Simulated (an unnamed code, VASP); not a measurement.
# One calculation of Si, two programs

The input INCAR:

```
ALGO = Normal
EDIFF = 1E-7
ENCUT = 520
GGA = PS
ISIF = 2
ISMEAR = 0
LASPH = True
LCHARG = False
LREAL = False
LWAVE = False
NBANDS = 16
NELM = 80
PREC = Accurate
SIGMA = 0.02
```

File KPOINTS:

```
k-points
0
Gamma
  10 10 8
```

The input POSCAR:

```
Si
1.0
    2.7169170808      2.7169170808      0.0000000000
   -2.7169170808      2.7169170808      0.0000000000
    0.0000000000      0.0000000000      5.4338341616
Si
4
Direct
    0.0000000000      0.5000000000      0.2500000000
    0.0000000000      0.0000000000      0.5000000000
    0.5000000000      0.0000000000      0.7500000000
    0.5000000000      0.5000000000      0.0000000000
```

Input for the unnamed code:

```yaml
crystal:
  lattice:
    - [2.7169170808, 2.7169170808, 0.0]
    - [-2.7169170808, 2.7169170808, 0.0]
    - [0.0, 0.0, 5.4338341616]
  atoms:
    - { symbol: Si, position: [0.0, 0.5, 0.25] }
    - { symbol: Si, position: [0.0, 0.0, 0.5] }
    - { symbol: Si, position: [0.5, 0.0, 0.75] }
    - { symbol: Si, position: [0.5, 0.5, 0.0] }
basis:
  ecutwfc: 420
kpoints:
  mp_grid: { grid: [10, 10, 8] }
hamiltonian:
  xc: pbesol
scf:
  occupations: { method: gaussian, width: 0.02 }
output:
  forces: true
  stress: true
  eigenvalues: true
```

Alike in both runs: task single point; functional PBEsol; k mesh 10 × 10 × 8; occupations gaussian, width 0.02 eV; no spin polarisation.

```csv
,VASP,unnamed code
version,VASP 6.6.1,unnamed code
potentials or method,"VASP PAW PBE potentials, release 64 (Si)","scalar-relativistic, plane waves, PAW"
plane-wave cutoff (eV),520,420
valence electrons in the cell,16,16
```

The unnamed code gave:

```
gap on the k mesh at the Fermi level (eV) : 0.47
least direct gap on the mesh (eV)         : 0.60
pressure (GPa)                            : 0.0
```

Task: Estimate VASP's values.

Result: gap on the k mesh at the Fermi level (eV): 0.46; least direct gap on the mesh (eV): 0.59; pressure (GPa): 0.1.

VASP's potentials were made for PBE, not for PBEsol. The functional is the same, so the differences come from potentials, cutoffs and numerics.
